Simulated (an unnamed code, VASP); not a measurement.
# One calculation of NbAl2, two programs

The input INCAR:

```
  PREC = Accurate
  ENCUT = 520
  EDIFF = 1E-6
  ISMEAR = 0
  SIGMA = 0.1
  LREAL = False
  LASPH = True
  NELM = 150
  ALGO = Normal
  ISIF = 2
  LWAVE = False
  LCHARG = True
  ISPIN = 2
  MAGMOM = 0 0 0 0 1 1
  LORBIT = 11
  LMAXMIX = 4
  GGA = PE
  LELF = True
  LVHAR = True
  NBANDS = 32
```

Contents of KPOINTS:

```
Automatic mesh
0
Gamma
  6 4 4
```

File POSCAR:

```
NbAl2
1.0
    2.9238673662      0.0000000000      0.0000000000
   -1.1336142462      5.3805684996      0.0000000000
   -0.4426841179     -1.5254720647      6.4036323019
Al Nb
4 2
Direct
    0.1907731596      0.3917620597      0.6384261748
    0.1076572252      0.2681191245      0.0257749154
    0.8092268404      0.6082379403      0.3615738252
    0.8923427748      0.7318808755      0.9742250846
    0.5738480342      0.0602515993      0.3073800374
    0.4261519658      0.9397484007      0.6926199626
```

Input for the unnamed code:

```yaml
crystal:
  lattice:
    - [2.9238673662, 0.0, 0.0]
    - [-1.1336142462, 5.3805684996, 0.0]
    - [-0.4426841179, -1.5254720647, 6.4036323019]
  atoms:
    - { symbol: Al, position: [0.1907731596, 0.3917620597, 0.6384261748] }
    - { symbol: Al, position: [0.1076572252, 0.2681191245, 0.0257749154] }
    - { symbol: Al, position: [0.8092268404, 0.6082379403, 0.3615738252] }
    - { symbol: Al, position: [0.8923427748, 0.7318808755, 0.9742250846] }
    - { symbol: Nb, position: [0.5738480342, 0.0602515993, 0.3073800374], spin: 1.0 }
    - { symbol: Nb, position: [0.4261519658, 0.9397484007, 0.6926199626], spin: 1.0 }
basis:
  ecutwfc: 420
kpoints:
  mp_grid: { grid: [6, 4, 4] }
hamiltonian:
  xc: pbe
scf:
  occupations: { method: gaussian, width: 0.1 }
  lower_state_search: "off"
output:
  forces: true
  stress: true
  eigenvalues: true
  populations: true
magnetization:
  spin_polarized: true
```

Change from the starting cell: the structure that the rattled cell fell into.

Alike in both runs: task single point; functional PBE; k mesh 6 × 4 × 4; occupations gaussian, width 0.1 eV; collinear spin.

|  | VASP | unnamed code |
| --- | --- | --- |
| version | VASP 6.6.1 | unnamed code |
| potentials or method | VASP PAW PBE potentials, release 64 (Al, Nb_sv), cutoff 520 eV | scalar-relativistic, plane waves, PAW |
| valence electrons in the cell | 38 | 38 |

|  | VASP | unnamed code | unnamed code less VASP |
| --- | --- | --- | --- |
| gap on the k mesh at the Fermi level (eV) | none | none | - |
| pressure (GPa) | -0.2 | 0.0 | +0.14 |
| traceless stress, the component that is largest in VASP (GPa) | 0.06 | 0.06 | -0.002 |
| rms of the force components (eV/Å) | 0.007 | 0.008 | +0.0001 |
| net moment per atom (μB) | 0.00 | 0.00 | 0.000 |

Atom by atom the forces differ by 0.002 eV/Å (rms over components). A gap of «none» marks a metal or a gap that the smearing closes. The unnamed code's warnings: seeded moment not kept.

The k mesh is coarse, so the values compare programs but aren't converged.

Cost of the runs:

|  | unnamed code | VASP |
| --- | --- | --- |
| wall time | 70 s | not given |
| run on | 1 thread | 1 core |
| processor | Intel Xeon at 2.5 GHz (Skylake/Cascade Lake) | AMD EPYC 9R45 (Zen 5) |
| launch command | `dft run input.yaml --threads 1 --pin off --max-ram 2560MiB --backend cpu --events-out ev --progress --plain --runs-dir out` | `mpirun -np 1 vasp_std > vasp.out` |

Each run was timed once on a shared host, so it is rough. A run may also have computed things that aren't shown. The unnamed code was a development build.
